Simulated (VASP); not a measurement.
Crystal: ScSbSe3.

```xyz
5
Lattice="5.1690 0.0000 0.0000 -2.5845 4.4765 0.0000 0.0000 0.0000 5.3595" Properties=species:S:1:pos:R:3 pbc="T T T"
Sc    0.0000    0.0000    2.6798
Sb    0.0000    2.9843    2.6798
Se    2.5845    1.4922    1.4037
Se    2.5845    1.4922    3.9558
Se    0.0000    0.0000    0.0000
```

The cell was generated, and may not be a known phase.

| Item | Value |
| --- | --- |
| Program | VASP 6.6.1 |
| Task | relaxation of cell and atoms |
| Functional | PBE |
| Potentials or basis | VASP PAW PBE potentials, release 64 (Sc_sv, Sb, Se) |
| Cutoff | 600 eV |
| k mesh | 12 × 12 × 8 |
| Occupations | gaussian, width 0.1 eV |
| Spin | no spin polarisation |

At the start: pressure 0.2 GPa; volume 24.80 Å³/atom.

Q: How do energy, volume and symmetry change on relaxing?

A: Over 13 steps the energy falls by 2.3 meV/atom and the volume is 25.17 Å³/atom (+1.5 %); space group P-6m2 (No. 187, to 0.1 Å) before and after.

The path:
```
step  energy change (eV)  largest force (eV/Å)  pressure (GPa)  volume (Å³)
   1              0.0000                0.1406            0.22       124.01
   2             -0.0030                0.1407            0.03       124.63
   3             -0.0077                0.1338           -0.49       126.48
   4             -0.0094                0.0976           -0.35       126.39
   5             -0.0104                0.0385           -0.17       126.28
   6             -0.0104                0.0305           -0.15       126.27
   7             -0.0107                0.0277           -0.09       126.11
   8             -0.0111                0.0205            0.03       125.76
   9             -0.0111                0.0185            0.07       125.67
  10             -0.0112                0.0204            0.03       125.75
  11             -0.0112                0.0228           -0.02       125.86
  12             -0.0113                0.0150           -0.01       125.86
  13             -0.0113                0.0067            0.00       125.87
```

Final structure:
```cif
data_structure
_symmetry_space_group_name_H-M 'P 1'
_symmetry_Int_Tables_number 1
_cell_length_a 5.2137
_cell_length_b 5.2137
_cell_length_c 5.3467
_cell_angle_alpha 90.000
_cell_angle_beta 90.000
_cell_angle_gamma 120.000
_cell_volume 125.87
loop_
_atom_site_label
_atom_site_type_symbol
_atom_site_fract_x
_atom_site_fract_y
_atom_site_fract_z
_atom_site_occupancy
Sc1 Sc 0.00000 0.00000 0.50000 1
Sb1 Sb 0.33333 0.66667 0.50000 1
Se1 Se 0.66667 0.33333 0.27032 1
Se2 Se 0.66667 0.33333 0.72968 1
Se3 Se 0.00000 0.00000 0.00000 1
```

The PBE cell relaxation behind this (5 atoms in its input) took 21 min of wall time on one MPI rank of Intel Xeon 6975P-C (Granite Rapids). Command: `mpirun -np 1 vasp_std > vasp.out`. The host was shared with other jobs, which can slow a run.
